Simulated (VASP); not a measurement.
Set up this calculation in VASP 6.6.1, as the native input.

| Property | Result |
| --- | --- |
| Task | single point |
| Functional | PBE |
| Potentials or basis | VASP PAW PBE potentials, release 64 (As, Al) |
| Cutoff | 500 eV |
| k mesh | 8 × 8 × 8 |
| Occupations | gaussian, width 0.023 eV |
| Spin | no spin polarisation |
| Dipole correction | no |
| Further INCAR settings | ALGO = Normal; EDIFF = 1e-06; NBANDS = 11 |

The structure of AlAs lies in POSCAR:

```
AlAs
1.0
    0.0000000000      2.8304000000      2.8304000000
    2.8304000000      0.0000000000      2.8304000000
    2.8304000000      2.8304000000      0.0000000000
As Al
1 1
Direct
    0.7500000000      0.7500000000      0.7500000000
    0.0000000000      0.0000000000      0.0000000000
```

The input as run:

INCAR

```
SYSTEM = AlAs
  PREC = Accurate
  ENCUT = 500
  EDIFF = 1E-6
  ISMEAR = 0
  SIGMA = 0.023
  LREAL = .False.
  LASPH = .True.
  NELM = 120
  ALGO = Normal
  ISIF = 2
  LWAVE = .False.
  LCHARG = .False.
  GGA = PE
  NBANDS = 11
  GGA_COMPAT = .False.
```

KPOINTS

```
regular mesh
0
Gamma
  8 8 8
  0 0 0
```

Potentials or basis: VASP PAW PBE potentials, release 64 (As, Al).

The run is started by

```console
$ cat potpaw_PBE.64/As/POTCAR potpaw_PBE.64/Al/POTCAR > POTCAR
$ mpirun -np 1 vasp_std > vasp.out
```

It gave:

* Pressure: 2.8 GPa
* Band gap on the k mesh: 1.43 eV (least direct gap 2.06 eV)

Wall time 14 s on 1 thread of Intel(R) Xeon(R) Platinum 8259CL CPU @ 2.50GHz (Skylake/Cascade Lake) (shared host), peak memory 0.17 GiB.
